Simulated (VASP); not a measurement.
A run of VASP 6.6.1 is set up as follows.

File POSCAR:

```
Cu
1.0
    9.0000000000      0.0000000000      0.0000000000
    0.0000000000      9.0000000000      0.0000000000
    0.0000000000      0.0000000000     12.0000000000
Cu
2
Direct
    0.5014444400      0.5023333300      0.4103458300
    0.5014444400      0.5023333300      0.5953208300
```

The input INCAR.step1:

```
ISMEAR = 0 ; SIGMA = 0.03
LWAVE = True ; LCHARG = True
ISIF = 0 ; NELM = 100
ALGO = Normal ; PREC = Accurate
LASPH = True ; LREAL = False
EDIFF = 1E-5 ; GGA_COMPAT = False
ENCUT = 400 ; EFERMI = MIDGAP
NELMDL = -8 ; GGA = PE
```

INCAR.step2

```
GGA = AM ; ISMEAR = 0
SIGMA = 0.03 ; LWAVE = False
LCHARG = False ; ISIF = 0
NELM = 100 ; ALGO = All
PREC = Accurate ; LASPH = True
LREAL = False ; EDIFF = 1E-6
GGA_COMPAT = False ; ENCUT = 400
EFERMI = MIDGAP ; NELMDL = -8
ISTART = 1 ; ISEARCH = 1
```

KPOINTS

```
k-points
0
Gamma
  1 1 1
```

Potentials or basis: VASP PAW PBE potentials, release 64 (Cu).

Command:

```sh
$ cat potpaw_PBE.64/Cu/POTCAR > POTCAR
$ cp INCAR.step1 INCAR
$ mpirun -np 1 vasp_gam > vasp.out
$ cp INCAR.step2 INCAR
$ mpirun -np 1 vasp_gam > vasp.out
```

**Question.** Estimate the largest force.

**Answer.** 0.264 eV/Å.

**Question.** What does it give for the gap between the frontier levels?

**Answer.** 1.57 eV.

Forces in eV/Å, atoms in the order of the input:
```
Cu   0.000  0.000  0.264
Cu   0.000  0.000 -0.264
```

Caveat: the PAW data sets were made with another functional, which shifts forces and pressure a little.

Timing: the AM05 single point behind this (2 atoms in its input) needed 6 min of wall time on one MPI rank of Intel Xeon Platinum 8259CL (Skylake/Cascade Lake). The host was shared with other jobs.
